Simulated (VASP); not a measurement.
Wanted: the native input for a VASP 6.6.1 run.

- Task: single point
- Functional: PBE
- Potentials or basis: VASP PAW PBE potentials, release 64 (Si, Sb, S)
- Cutoff: 500 eV
- k mesh: 3 × 3 × 3
- Occupations: gaussian, width 0.2 eV
- Spin: no spin polarisation
- Dipole correction: no
- Further INCAR settings: ALGO = Normal; EDIFF = 1e-06; NBANDS = 38

The structure of SiSbS3 lies in POSCAR:

```
SiSbS3
1.0
    6.4871992986      0.0000000000      0.0000000000
   -3.2435996493      5.6180793920      0.0000000000
    0.0000000000      0.0000000000      7.2183528090
Si Sb S
2 2 6
Direct
    0.0000000000      0.0000000000      0.8421470013
    0.0000000000      0.0000000000      0.1578529987
    0.6666666667      0.3333333333      0.9819019062
    0.3333333333      0.6666666667      0.0180980938
    0.6862194311      0.0098963111      0.7549217127
    0.3236768800      0.3137805689      0.7549217127
   -0.0098963111      0.6763231200      0.7549217127
    0.3137805689     -0.0098963111      0.2450782873
    0.0098963111      0.3236768800      0.2450782873
    0.6763231200      0.6862194311      0.2450782873
```

One way to write it, as run:

INCAR

```
ALGO = Normal ; EDIFF = 1E-6
ENCUT = 500 ; GGA = PE
GGA_COMPAT = False ; ISIF = 2
ISMEAR = 0 ; LASPH = True
LCHARG = True ; LELF = True
LREAL = False ; LVHAR = True
LWAVE = False ; NBANDS = 38
NELM = 120 ; PREC = Accurate
SIGMA = 0.2
```

KPOINTS

```
k-points
0
Gamma
  3 3 3
```

Potentials or basis: VASP PAW PBE potentials, release 64 (Si, Sb, S).

Run with:

```bash
$ cat potpaw_PBE.64/Si/POTCAR potpaw_PBE.64/Sb/POTCAR potpaw_PBE.64/S/POTCAR > POTCAR
$ mpirun -np 1 vasp_std > vasp.out
```

It gave:

```
Pressure               : -0.2 GPa
Largest force          : 0.079 eV/Å
Band gap on the k mesh : 1.30 eV (least direct gap 1.52 eV)
```

Caveat: spin-orbit coupling is left out, which moves the levels of the heavy elements; this functional lacks dispersion, which binds layers or chains, so the pressure and a relaxed spacing across them are unreliable.

Run time: 100 s on 1 thread of Intel(R) Xeon(R) Processor (Emerald Rapids), on a shared host, peak memory 0.37 GiB.
